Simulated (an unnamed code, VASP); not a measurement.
**Si in VASP and in the unnamed code**

```
Si
1.0
     0.00000    5.43000    5.43000
     5.43000    0.00000    5.43000
     5.43000    5.43000    0.00000
Si
17
Cartesian
  -0.0033 -0.0013 -0.0387
  1.3751 1.3788 1.3324
  2.7061 2.7193 -0.0071
  4.0453 4.0514 1.3317
  2.7445 0.0011 2.7109
  4.0633 1.3614 4.0721
  5.4245 2.6817 2.7101
  6.7995 4.0567 4.0851
  -0.0034 2.7475 2.7128
  1.3586 4.0642 4.0752
  2.6740 5.4289 2.7127
  4.0455 6.8095 4.0912
  2.7131 2.7140 5.4285
  4.0650 4.0696 6.7809
  5.4250 5.4314 5.4598
  6.7862 6.7920 6.7786
  5.4189 5.4336 2.7061
```

Alike in both runs: functional LDA; k mesh 2 × 2 × 2; occupations gaussian, width 0.02 eV; no spin polarisation.

The unnamed code relaxed the structure, and its values are those at the end. VASP's run is a single point on that final structure, the one shown.

```csv
,VASP,unnamed code
version,VASP 6.6.1,unnamed code
potentials or method,"VASP PAW LDA potentials, release 64 (Si), cutoff 520 eV","scalar-relativistic, plane waves, PAW"
valence electrons in the cell,68,68
```

|  | VASP | unnamed code | unnamed code less VASP |
| --- | --- | --- | --- |
| rms of the force components (eV/Å) | 0.010 | 0.010 | -0.0004 |

LDA's correlation is that of Perdew and Zunger in VASP and of Perdew and Wang (1992) in the unnamed code.

The k mesh is coarse, so the values compare programs but aren't converged.

Time and hardware:

- unnamed code: 17 s of wall time on 1 thread of an Arm Neoverse V1, started by `dft run input.yaml --threads 1 --pin off --max-ram 3072MiB --backend cpu --events-out ev --progress --plain --runs-dir out`.

Each run was timed once on a shared host, so it is rough. The unnamed code's time covers its whole relaxation, of 4 steps. The unnamed code was a development build. These times show the scale of the cost.
